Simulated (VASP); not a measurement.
A run of VASP 6.6.1 is set up as follows.

Contents of POSCAR:

```
Ta3Ga
1.0
    4.0962835298      0.0000000000      0.0000000000
    0.0000000000      4.0962835298      0.0000000000
    0.0000000000      0.0000000000      4.0962835298
Ta Ga
3 1
Direct
    0.0000000000      0.5000000000      0.5000000000
    0.5000000000      0.0000000000      0.5000000000
    0.5000000000      0.5000000000      0.0000000000
    0.0000000000      0.0000000000      0.0000000000
```

The input INCAR.step1:

```
SYSTEM = Ta3Ga
PREC = Accurate
ENCUT = 520
ISMEAR = 0
SIGMA = 0.1
LREAL = .FALSE.
LASPH = .TRUE.
NELM = 80
NBANDS = 31
GGA = PE
ALGO = Normal
EDIFF = 1E-4
LWAVE = .TRUE.
LCHARG = .FALSE.
```

File INCAR.step2:

```
SYSTEM = Ta3Ga
PREC = Accurate
ENCUT = 520
EDIFF = 1E-6
ISMEAR = 0
SIGMA = 0.1
LREAL = .FALSE.
LASPH = .TRUE.
NELM = 80
ALGO = Normal
ISIF = 2
LWAVE = .FALSE.
LCHARG = .TRUE.
METAGGA = R2SCAN
LMIXTAU = .TRUE.
LELF = .TRUE.
LVHAR = .TRUE.
NBANDS = 31
ISTART = 1
```

Contents of KPOINTS:

```
regular mesh
0
G
  12 12 12
  0 0 0
```

Potentials or basis: VASP PAW PBE potentials, release 64 (Ta_pv, Ga_d).

The run is started by

```bash
$ cat potpaw_PBE.64/Ta_pv/POTCAR potpaw_PBE.64/Ga_d/POTCAR > POTCAR
$ cp INCAR.step1 INCAR
$ mpirun -np 1 vasp_std > vasp.out
$ cp INCAR.step2 INCAR
$ mpirun -np 1 vasp_std > vasp.out
```

Question: Predict the pressure.

Answer: 0.5 GPa.

Question: Estimate the band gap on the k mesh.

Answer: Zero (bands 23 and 24 overlap by 0.81 eV).

Caveat: the PAW data sets were made with another functional, which shifts forces and pressure a little; spin-orbit coupling is left out, which moves the levels of the heavy elements.

The r2SCAN single point behind this (4 atoms in its input) needed 5.5 min on one MPI rank of Intel Xeon 8481C. The host was shared with other jobs.
